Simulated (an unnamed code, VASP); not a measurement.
## HgTe: VASP beside the unnamed code

```
Hg Te
1.0
     4.67503    0.00000    0.00000
    -2.33751    4.04869    0.00000
     0.00000    0.00000   10.38607
Hg Te
3 3
Cartesian
  0.7222 1.2509 0.0000
  -1.6153 2.7978 6.9240
  3.2306 0.0000 3.4620
  1.1428 1.9794 5.1930
  -1.1947 2.0693 1.7310
  2.3894 0.0000 8.6551
```

Alike in both runs: functional r2SCAN; k mesh 6 × 6 × 4; occupations gaussian, width 0.02 eV; no spin polarisation.

The unnamed code relaxed the structure, and its values are those at the end. VASP's run is a single point on that final structure, the one shown.

|  | VASP | unnamed code |
| --- | --- | --- |
| version | VASP 6.6.1 | unnamed code |
| potentials or method | VASP PAW PBE potentials, release 64 (Hg, Te), cutoff 520 eV | scalar-relativistic, plane waves, PAW |
| valence electrons in the cell | 54 | 108 |

```csv
,VASP,unnamed code,unnamed code less VASP
gap on the k mesh at the Fermi level (eV),0.94,0.96,+0.024
least direct gap on the mesh (eV),1.11,1.13,+0.020
pressure (GPa),0.1,0.0,-0.13
rms of the force components (eV/Å),0.015,0.001,-0.0145
```

VASP's potentials were made for PBE, not for r2SCAN. The functional is the same, so the differences come from potentials, cutoffs and numerics. VASP's potentials hold 54 valence electrons a cell and the unnamed code's 108, so a difference there can come from the potentials and not from the codes.

Neither program's run includes spin-orbit coupling.

Cost of the runs:

|  | VASP | unnamed code |
| --- | --- | --- |
| wall time | not given | 113 s |
| run on | 1 core | 1 thread |
| processor | Intel Xeon Platinum 8488C (Sapphire Rapids) | AMD EPYC 9R45 (Zen 5) |
| launch command | `mpirun -np 1 vasp_std > vasp.out` | `dft run input.yaml --threads 1 --pin off --max-ram 2560MiB --backend cpu --events-out ev --progress --plain --runs-dir out` |

Each run was timed once on a shared host, so it is rough. The unnamed code's time covers its whole relaxation, of 7 steps. The unnamed code was a development build.
